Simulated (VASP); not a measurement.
SiGe, 4 atoms in the cell. The structure is trigonal, space group R-3m (No. 166). The conventional cell has a = 3.924 Å, b = 3.924 Å, c = 19.201 Å, α = 90.00°, β = 90.00°, γ = 120.00°. Within 3.1 Å of Si (site symmetry 3m) lie 1 Si at 2.35 Å and 3 Ge at 2.40 Å. Ge (site symmetry 3m) has 3 Si at 2.40 Å and 1 Ge at 2.46 Å within 3.2 Å. 

| Property | Result |
| --- | --- |
| Program | VASP 6.6.1 |
| Task | G0W0 quasiparticle levels |
| Functional | LDA |
| Potentials or basis | VASP PAW LDA potentials, release 64 (Si_GW, Ge_d_GW) |
| Cutoff | 500 eV |
| k mesh | 2 × 2 × 2 |
| Occupations | gaussian, width 0.01 eV |
| Spin | no spin polarisation |
| Dipole correction | no |
| GW scheme | G0W0 |
| GW iterations | 1 |
| Cutoff of the response function | 60 |
| Frequency points | 48 |
| Empty bands | 49 |
| Further INCAR settings | ALGO = EVGW0; EDIFF = 1e-08; NBANDS = 67 |

Potentials or basis: VASP PAW LDA potentials, release 64 (Si_GW, Ge_d_GW).

The run is started by

```console
$ cat potpaw_LDA.64/Si_GW/POTCAR potpaw_LDA.64/Ge_d_GW/POTCAR > POTCAR
$ cp INCAR.step1 INCAR
$ mpirun -np 1 vasp_std > vasp.out
$ cp INCAR.step2 INCAR
$ mpirun -np 1 vasp_std > vasp.out
$ cp INCAR.step3 INCAR
$ mpirun -np 1 vasp_std > vasp.out
```

Hardware: 1 thread of Intel Xeon 8259CL, on a shared host.

Problem. Estimate the wall time of this run.

Solution. Run time: 4.8 min on 1 thread of Intel Xeon 8259CL (shared host), peak memory 0.79 GiB. Counts: k points 4.
